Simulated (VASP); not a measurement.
# Y in VASP: a series of runs

Runs on Y. Level: PBEsol. Tasks: single point.

All numbers are computed with VASP 6.6.1; they aren't measurements. Logs are shortened: lines on timing, memory, paths and dates and some standing lists are left out, and cuts for length are marked.

**1. The cell of the first run**

It takes space group Fm-3m (No. 225, cubic). Conventional cell: a = 5.218 Å, b = 5.218 Å, c = 5.218 Å, α = 90.00°, β = 90.00°, γ = 90.00°. Y (site symmetry m-3m) has 12 Y at 3.69 Å within 4.8 Å.

This isn't the form of Y at room conditions, which is hcp.

**2. Single point, PBEsol (strain +0.050 along x and y, +0.050 along z)**

File INCAR:

```
  PREC = Accurate
  ENCUT = 520
  EDIFF = 1E-6
  ISMEAR = 0
  SIGMA = 0.15
  LREAL = False
  LASPH = True
  NELM = 80
  ALGO = Normal
  ISIF = 2
  LWAVE = False
  LCHARG = True
  GGA = PS
  LELF = True
  LVHAR = True
  NBANDS = 12
```

File KPOINTS:

```
regular mesh
0
Gamma
  16 16 16
```

File POSCAR:

```
Y
1.0
    0.0000000000      2.6092500000      2.6092500000
    2.6092500000      0.0000000000      2.6092500000
    2.6092500000      2.6092500000      0.0000000000
Y
1
Direct
    0.0000000000      0.0000000000      0.0000000000
```

Potentials or basis: VASP PAW PBE potentials, release 64 (Y_sv).

Run with:

```bash
$ cat potpaw_PBE.64/Y_sv/POTCAR > POTCAR
$ mpirun -np 1 vasp_std > vasp.out
```

OUTCAR:

```text
PREC = Accurate
   ENCUT = 520
   EDIFF = 1E-6
   ISMEAR = 0
   LREAL = False
   LASPH = True
   NELM = 80
   ISIF = 2
   GGA = PS

 ion  position               nearest neighbor table
   1  0.000  0.000  0.000-

  LATTYP: Found a face centered cubic cell.
 ALAT       =     5.2185000000

  Lattice vectors:

 A1 = (   0.0000000000,   2.6092500000,   2.6092500000)
 A2 = (   2.6092500000,   0.0000000000,   2.6092500000)
 A3 = (   2.6092500000,   2.6092500000,   0.0000000000)

Analysis of symmetry for initial positions (statically):
=====================================================================
 Subroutine PRICEL returns:
 Original cell was already a primitive cell.

 Routine SETGRP: Setting up the symmetry group for a
 face centered cubic supercell.

 Subroutine GETGRP returns: Found 48 space group operations
 (whereof 48 operations were pure point group operations)
 out of a pool of 48 trial point group operations.

The static configuration has the point symmetry O_h .

Analysis of symmetry for dynamics (positions and initial velocities):
=====================================================================
 Subroutine PRICEL returns:
 Original cell was already a primitive cell.

 Routine SETGRP: Setting up the symmetry group for a
 face centered cubic supercell.

 Subroutine GETGRP returns: Found 48 space group operations
 (whereof 48 operations were pure point group operations)
 out of a pool of 48 trial point group operations.

The dynamic configuration has the point symmetry O_h .

 Subroutine INISYM returns: Found 48 space group operations
 (whereof 48 operations are pure point group operations),
 and found     1 'primitive' translations

----------------------------------------------------------------------------------------

                                     Primitive cell

  volume of cell :      35.5285

  direct lattice vectors                    reciprocal lattice vectors
     0.000000000  2.609250000  2.609250000    -0.191625946  0.191625946  0.191625946
     2.609250000  0.000000000  2.609250000     0.191625946 -0.191625946  0.191625946
     2.609250000  2.609250000  0.000000000     0.191625946  0.191625946 -0.191625946

  length of vectors
     3.690036738  3.690036738  3.690036738     0.331905875  0.331905875  0.331905875

  position of ions in fractional coordinates (direct lattice)
     0.000000000  0.000000000  0.000000000

  ion indices of the primitive-cell ions
   primitive index   ion index
                 1           1

----------------------------------------------------------------------------------------

 KPOINTS: regular mesh

Automatic generation of k-mesh.
 Grid dimensions read from file:
 generate k-points for:   16   16   16

 Generating k-lattice:

  Cartesian coordinates                     Fractional coordinates (reciprocal lattice)
    -0.011976622  0.011976622  0.011976622     0.062500000  0.000000000  0.000000000
     0.011976622 -0.011976622  0.011976622     0.000000000  0.062500000  0.000000000
     0.011976622  0.011976622 -0.011976622     0.000000000  0.000000000  0.062500000

  Length of vectors
     0.020744117  0.020744117  0.020744117

  Shift w.r.t. Gamma in fractional coordinates (k-lattice)
     0.000000000  0.000000000  0.000000000

 Subroutine IBZKPT returns following result:
 ===========================================

 Found    145 irreducible k-points:

 Following reciprocal coordinates:
            Coordinates               Weight
  0.000000  0.000000  0.000000      1.000000
  0.062500  0.000000  0.000000      8.000000
  0.125000  0.000000  0.000000      8.000000
  0.187500  0.000000  0.000000      8.000000
  0.250000  0.000000  0.000000      8.000000
  0.312500  0.000000  0.000000      8.000000
[... 16 lines left out ...]
 -0.125000  0.062500  0.000000     24.000000
 -0.062500  0.062500  0.000000     12.000000
 [... further k-points ...]
   k-points           NKPTS =    145   k-points in BZ     NKDIM =    145   number of bands    NBANDS=     12
   number of dos      NEDOS =    301   number of ions     NIONS =      1
   total plane-waves  NPLWV =  21952
   dimension x,y,z NGX =    28 NGY =   28 NGZ =   28
   dimension x,y,z NGXF=    56 NGYF=   56 NGZF=   56
   ions per type =               1
   NGX,Y,Z   is equivalent  to a cutoff of  12.61, 12.61, 12.61 a.u.
   NGXF,Y,Z  is equivalent  to a cutoff of  25.23, 25.23, 25.23 a.u.
 SYSTEM =  unknown system
   PREC   = accura    normal or accurate (medium, high low for compatibility)
   ISTART =      0    job   : 0-new  1-cont  2-samecut
   ICHARG =      2    charge: 1-file 2-atom 10-const
   ISPIN  =      1    spin polarized calculation?
   LNONCOLLINEAR =      F non collinear calculations
   LSORBIT =      F    spin-orbit coupling
   LASPH  =      T    aspherical Exc in radial PAW
   ENCUT  =  520.0 eV  38.22 Ry    6.18 a.u.   6.86  6.86  6.86*2*pi/ulx,y,z
   NELM   =     80;   NELMIN=  2; NELMDL= -5     # of ELM steps
   EDIFF  = 0.1E-05   stopping-criterion for ELM
   LREAL  =      F    real-space projection
   EDIFFG = 0.1E-04   stopping-criterion for IOM
   NSW    =      0    number of steps for IOM
   IBRION =     -1    ionic relax: 0-MD 1-quasi-New 2-CG
   NFREE  =      0    steps in history (QN), initial steepest desc. (CG)
   ISIF   =      2    stress and relaxation
   ISYM   =      2    0-nonsym 1-usesym 2-fastsym
   POTIM  = 0.5000    time-step for ionic-motion
   TEBEG  =    0.0;   TEEND  =   0.0 temperature during run
   PSTRESS=    0.0 pullay stress
   NELECT =      11.0000    total number of electrons
   NUPDOWN=      -1.0000    fix difference up-down
   EMIN   =  10.00;   EMAX   =-10.00  energy-range for DOS
   EFERMI =   0.00;   METHOD = LEGACY
   ISMEAR =     0;   SIGMA  =   0.15  broadening in eV -4-tet -1-fermi 0-gaus
   EFERMI_NEDOS =   21; number of points for ismear=-14 and -15
   IALGO  =     38    algorithm
   IMIX   =      4    mixing-type and parameters
     AMIX     =   0.40;   BMIX     =  1.00
     AMIX_MAG =   1.60;   BMIX_MAG =  1.00
  volume/ion in A,a.u.               =      35.53       239.76
  Fermi-wavevector in a.u.,A,eV,Ry     =   1.107508  2.092886 16.688539  1.226573
  Thomas-Fermi vector in A             =   2.244023
   LORBIT       =      0    0 simple, 1 ext, 2 COOP (PROOUT), +10 PAW based schemes
   GGA     = PS    functional components
   LHFCALC =     F    Hartree Fock is set to
   AEXX    =    0.0000 exact exchange contribution
   IVDW    =     0    specifies the selected vdW correction
   LEPSILON=     F    determine dielectric tensor
   LRPA    =     F    only Hartree local field effects (RPA)
 non-spin polarized calculation
 Gauss-broadening in eV      SIGMA  =   0.15
  energy-cutoff  :      520.00
  volume of cell :       35.53
 maximum number of plane-waves:       982
   NGX = 13   NGY = 13   NGZ = 13

 number of electron      10.9999999 magnetization

 Free energy of the ion-electron system (eV)
  ---------------------------------------------------
  ext. energy  EPLUGINS =         0.00000000
  ---------------------------------------------------
  free energy    TOTEN  =        -6.73160833 eV

  energy without entropy =       -6.71090182  energy(sigma->0) =       -6.72125508

 E-fermi :   2.5737     XC(G=0):  -9.2300

 val. band max:        2.5491920464   @ k =   0.4375   0.1875   0.0000
 cond. band min:       2.5808334510   @ k =  -0.4375   0.1875   0.0625
 fundamental gap:      0.0316414046
 Fermi energy:         2.5736876692

 k-point     1 :       0.0000    0.0000    0.0000
  band No.  band energies     occupation
      1     -40.2501      2.00000
      2     -20.0179      2.00000
      3     -20.0179      2.00000
      4     -20.0179      2.00000
      5      -2.0534      2.00000
      6       4.2479      0.00000
      7       4.2479      0.00000
      8       4.2479      0.00000
      9       6.0485      0.00000
     10       6.0485      0.00000
     11      11.3102      0.00000
     12      14.2820      0.00000

 k-point     2 :       0.0625    0.0000    0.0000
  band No.  band energies     occupation
      1     -40.2484      2.00000
      2     -20.0347      2.00000
      3     -20.0201      2.00000
      4     -20.0201      2.00000
      5      -1.9642      2.00000
      6       4.1483      0.00000
      7       4.2902      0.00000
      8       4.2902      0.00000
      9       6.0034      0.00000
     10       6.0034      0.00000
     11      11.5134      0.00000
     12      13.8241      0.00000

 k-point     3 :       0.1250    0.0000    0.0000
  band No.  band energies     occupation
      1     -40.2436      2.00000
      2     -20.0824      2.00000
      3     -20.0263      2.00000
      4     -20.0263      2.00000
      5      -1.7040      2.00000
      6       3.8914      0.00000
      7       4.3954      0.00000
      8       4.3954      0.00000
      9       5.9083      0.00000
     10       5.9083      0.00000
     11      12.0291      0.00000
     12      13.0148      0.00000

 k-point     4 :       0.1875    0.0000    0.0000
  band No.  band energies     occupation
      1     -40.2364      2.00000
      2     -20.1529      2.00000
      3     -20.0356      2.00000
      4     -20.0356      2.00000
      5      -1.2958      2.00000
      6       3.5663      0.00000
      7       4.4895      0.00000
      8       4.4895      0.00000
      9       5.8782      0.00000
     10       5.8782      0.00000
     11      11.9836      0.00000
     12      12.9291      0.00000

 k-point     5 :       0.2500    0.0000    0.0000
  band No.  band energies     occupation
      1     -40.2279      2.00000
      2     -20.2347      2.00000
      3     -20.0465      2.00000
      4     -20.0465      2.00000
      5      -0.7820      2.00000
      6       3.2580      0.00000
      7       4.4769      0.00000
      8       4.4769      0.00000
      9       6.0426      0.00000
     10       6.0426      0.00000
     11      11.2783      0.00000
     12      13.2463      0.00000

 k-point     6 :       0.3125    0.0000    0.0000
  band No.  band energies     occupation
      1     -40.2194      2.00000
      2     -20.3151      2.00000
      3     -20.0574      2.00000
      4     -20.0574      2.00000
      5      -0.2310      2.00000
      6       3.0320      0.00002
      7       4.3652      0.00000
      8       4.3652      0.00000
      9       6.4000      0.00000
     10       6.4000      0.00000
     11      10.6388      0.00000
     12      12.6904      0.00000

 k-point     7 :       0.3750    0.0000    0.0000
  band No.  band energies     occupation
      1     -40.2122      2.00000
      2     -20.3823      2.00000
      3     -20.0666      2.00000
      4     -20.0666      2.00000
      5       0.2571      2.00000
      6       2.9329      0.00071
      7       4.2343      0.00000
      8       4.2343      0.00000
      9       6.8347      0.00000
     10       6.8347      0.00000
     11      10.0884      0.00000
     12      11.8381      0.00000

 k-point     8 :       0.4375    0.0000    0.0000
  band No.  band energies     occupation
      1     -40.2073      2.00000
      2     -20.4267      2.00000
      3     -20.0727      2.00000
      4     -20.0727      2.00000
      5       0.5774      2.00000
      6       2.9508      0.00038
      7       4.1393      0.00000
      8       4.1393      0.00000
      9       7.2020      0.00000
     10       7.2020      0.00000
     11       9.6541      0.00000
     12      11.2447      0.00000
[... 166 lines left out ...]
 k-point    20 :      -0.3125    0.0625    0.0000
  band No.  band energies     occupation
      1     -40.2159      2.00000
      2     -20.3373      2.00000
      3     -20.0778      2.00000
      4     -20.0572      2.00000
      5       0.0168      2.00000
      6       2.9544      0.00033
      7       4.2154      0.00000
      8       4.3820      0.00000
      9       6.2586      0.00000
     10       6.8837      0.00000
     11      10.5453      0.00000
     12      12.4581      0.00000

 k-point    21 :      -0.2500    0.0625    0.0000
  band No.  band energies     occupation
      1     -40.2239      2.00000
      2     -20.2626      2.00000
      3     -20.0673      2.00000
      4     -20.0457      2.00000
      5      -0.5270      2.00000
      6       3.1388      0.00000
      7       4.3558      0.00000
      8       4.5253      0.00000
      9       5.8311      0.00000
     10       6.4830      0.00000
     11      11.1960      0.00000
     12      13.2193      0.00000

 k-point    22 :      -0.1875    0.0625    0.0000
  band No.  band energies     occupation
      1     -40.2324      2.00000
      2     -20.1830      2.00000
      3     -20.0549      2.00000
      4     -20.0347      2.00000
      5      -1.0610      2.00000
      6       3.4128      0.00000
      7       4.4483      0.00000
      8       4.5853      0.00000
      9       5.6045      0.00000
     10       6.1892      0.00000
     11      11.8936      0.00000
     12      13.1931      0.00000

 k-point    23 :      -0.1250    0.0625    0.0000
  band No.  band energies     occupation
      1     -40.2401      2.00000
      2     -20.1107      2.00000
      3     -20.0421      2.00000
      4     -20.0260      2.00000
      5      -1.5075      2.00000
      6       3.7216      0.00000
      7       4.4380      0.00000
      8       4.4901      0.00000
      9       5.6538      0.00000
     10       6.0634      0.00000
     11      12.3647      0.00000
     12      12.8108      0.00000

 k-point    24 :      -0.0625    0.0625    0.0000
  band No.  band energies     occupation
      1     -40.2457      2.00000
      2     -20.0584      2.00000
      3     -20.0298      2.00000
      4     -20.0209      2.00000
      5      -1.8179      2.00000
      6       3.9942      0.00000
      7       4.3574      0.00000
      8       4.3575      0.00000
      9       5.8356      0.00000
     10       6.0422      0.00000
     11      11.8306      0.00000
     12      13.4318      0.00000

 [... further k-points ...]
[... 5 lines left out ...]
  --------------------------------------------------------------------------------------
  -------------------------------------------------------------------------------------
  Total       -1.0621364     -1.0621364     -1.0621364      0.0000000      0.0000000      0.0000000
  in kB      -47.8976046    -47.8976046    -47.8976046      0.0000000      0.0000000      0.0000000
  external PRESSURE =     -47.8976046 kB  Pullay stress =       0.0000000 kB

 VOLUME and BASIS-vectors are now :
 -----------------------------------------------------------------------------
  energy-cutoff  :      520.00
  volume of cell :       35.53
      direct lattice vectors                 reciprocal lattice vectors
     0.000000000  2.609250000  2.609250000    -0.191625946  0.191625946  0.191625946
     2.609250000  0.000000000  2.609250000     0.191625946 -0.191625946  0.191625946
     2.609250000  2.609250000  0.000000000     0.191625946  0.191625946 -0.191625946

 POSITION                                       TOTAL-FORCE (eV/Angst)
 -----------------------------------------------------------------------------------
      0.00000      0.00000      0.00000         0.000000      0.000000      0.000000
 -----------------------------------------------------------------------------------
    total drift:                               -0.000000     -0.000000     -0.000000

  FREE ENERGIE OF THE ION-ELECTRON SYSTEM (eV)
  ---------------------------------------------------
  free  energy   TOTEN  =        -6.7316083320 eV

  energy  without entropy=       -6.7109018235  energy(sigma->0) =       -6.72125508
```

It took 1.9 min on 1 thread of Intel Xeon 8259CL, shared host; peak memory 0.22 GiB.

What came out:

```yaml
Free_energy: -6.7316 eV
Pressure: -4.8 GPa
Band_gap_on_the_k_mesh: zero (an odd number of electrons rules out a gap without spin polarisation)
```

Levels at points of the mesh, in eV from the Fermi level:
```tsv
k point	band 2	band 3	band 4	band 5	band 6	band 7	band 8	band 9
(0.00, 0.00, 0.00)	-22.59	-22.59	-22.59	-4.63	1.67	1.67	1.67	3.47
(0.50, 0.00, 0.00)	-23.02	-22.65	-22.65	-1.89	0.41	1.53	1.53	4.78
(0.50, 0.50, 0.00)	-22.99	-22.74	-22.74	-1.57	-0.73	1.74	4.78	5.14
```

Caveat: the cell differs from its parent crystal (strain +0.050 along x and y, +0.050 along z); the cell stands under tension; the PAW data sets were made with another functional, which shifts forces and pressure a little.

**3. Single point, PBEsol (strain -0.050 along x and y, -0.025 along z)**

File INCAR:

```
SYSTEM = Y
  ALGO = Normal
  EDIFF = 1E-6
  ENCUT = 520
  GGA = PS
  ISIF = 2
  ISMEAR = 0
  LASPH = .TRUE.
  LCHARG = .FALSE.
  LREAL = .FALSE.
  LWAVE = .FALSE.
  NBANDS = 12
  NELM = 60
  PREC = Accurate
  SIGMA = 0.15
```

File KPOINTS:

```
k-points
0
G
  16 16 16
  0 0 0
```

File POSCAR:

```
Y
1.0
    0.0000000000      2.3607500000      2.4228750000
    2.3607500000      0.0000000000      2.4228750000
    2.3607500000      2.3607500000      0.0000000000
Y
1
Direct
    0.0000000000      0.0000000000      0.0000000000
```

Potentials or basis: VASP PAW PBE potentials, release 64 (Y_sv).

Run with:

```bash
$ cat potpaw_PBE.64/Y_sv/POTCAR > POTCAR
$ mpirun -np 1 vasp_std > vasp.out
```

Run time: 3.6 min. Hardware: 1 thread of Intel Xeon 8259CL, shared host; peak memory 0.27 GiB.

Results (log left out):

```
Free energy            : -6.7381 eV
Pressure               : 6.6 GPa
Band gap on the k mesh : zero (an odd number of electrons rules out a gap without spin polarisation)
```

Stress tensor (GPa, compression positive):
```
6.94 0.00 0.00
0.00 6.94 0.00
0.00 0.00 6.03
```

Levels at points of the mesh, in eV from the Fermi level:
| k point | band 3 | band 4 | band 5 | band 6 | band 7 | band 8 |
| --- | --- | --- | --- | --- | --- | --- |
| (0.00, 0.00, 0.00) | -21.68 | -21.68 | -4.99 | 1.81 | 2.07 | 2.07 |
| (0.50, 0.00, 0.00) | -21.84 | -21.80 | -2.22 | 1.32 | 1.61 | 1.90 |
| (0.50, 0.50, 0.00) | -22.02 | -22.02 | -2.22 | -1.21 | 2.84 | 6.40 |
| (0.50, 0.00, 0.50) | -22.09 | -22.04 | -2.21 | -1.28 | 3.20 | 6.35 |

Caveat: the cell differs from its parent crystal (strain -0.050 along x and y, -0.025 along z); the cell stands under pressure; the PAW data sets were made with another functional, which shifts forces and pressure a little.

(Continued in part 2 of 2.)

The gap in the log of VASP goes by the Fermi energy; the results here count the filled bands.